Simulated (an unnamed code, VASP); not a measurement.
One calculation of Zn, two programs

The input INCAR:

```
PREC = Accurate ; ENCUT = 600
EDIFF = 1E-7 ; ISMEAR = 0
SIGMA = 0.1 ; LREAL = False
LASPH = True ; NELM = 100
ALGO = Fast ; ISIF = 3
LWAVE = False ; LCHARG = False
GGA = PS ; IBRION = 2
NSW = 100 ; EDIFFG = -0.01
```

Contents of KPOINTS:

```
Automatic mesh
0
Gamma
  15 15 22
```

Contents of POSCAR:

```
Zn
1.0
    4.3280096586      0.0000000000      0.0000000000
   -2.1640048293      3.7481663122      0.0000000000
    0.0000000000      0.0000000000      2.4396785936
Zn
2
Direct
    0.3333333333      0.6666666667      0.0000000000
    0.6666666667      0.3333333333      0.0000000000
```

Input for the unnamed code:

```yaml
crystal:
  lattice:
    - [4.3280096586, 0.0, 0.0]
    - [-2.1640048293, 3.7481663122, 0.0]
    - [0.0, 0.0, 2.4396785936]
  atoms:
    - { symbol: Zn, position: [0.3333333333, 0.6666666667, 0.0] }
    - { symbol: Zn, position: [0.6666666667, 0.3333333333, 0.0] }
basis:
  ecutwfc: 420
kpoints:
  mp_grid: { grid: [15, 15, 22] }
hamiltonian:
  xc: pbesol
scf:
  occupations: { method: gaussian, width: 0.1 }
output:
  forces: true
  stress: true
  eigenvalues: true
relax:
  adjacent_minimum: "off"
  f_tol: 0.01
  max_steps: 80
  cell: { stress_tol: 0.05 }
```

Alike in both runs: task relaxation of cell and atoms; functional PBEsol; k mesh 15 × 15 × 22; occupations gaussian, width 0.1 eV; no spin polarisation.

|  | VASP | unnamed code |
| --- | --- | --- |
| version | VASP 6.6.1 | unnamed code |
| potentials or method | VASP PAW PBE potentials, release 64 (Zn) | scalar-relativistic, plane waves, PAW |
| plane-wave cutoff (eV) | 600 | 420 |
| valence electrons in the cell | 24 | 24 |

|  | VASP | unnamed code | unnamed code less VASP |
| --- | --- | --- | --- |
| gap on the k mesh at the Fermi level, each at its own relaxed structure (eV) | none | none | - |
| relaxed volume (Å³/atom) | 19.96 | 19.86 | -0.093 |
| relaxed length of the cell vector where the two differ most in proportion (Å) | 2.419 | 2.413 | -0.0058 |

VASP's potentials were made for PBE, not for PBEsol. A gap of «none» marks a metal or a gap that the smearing closes.
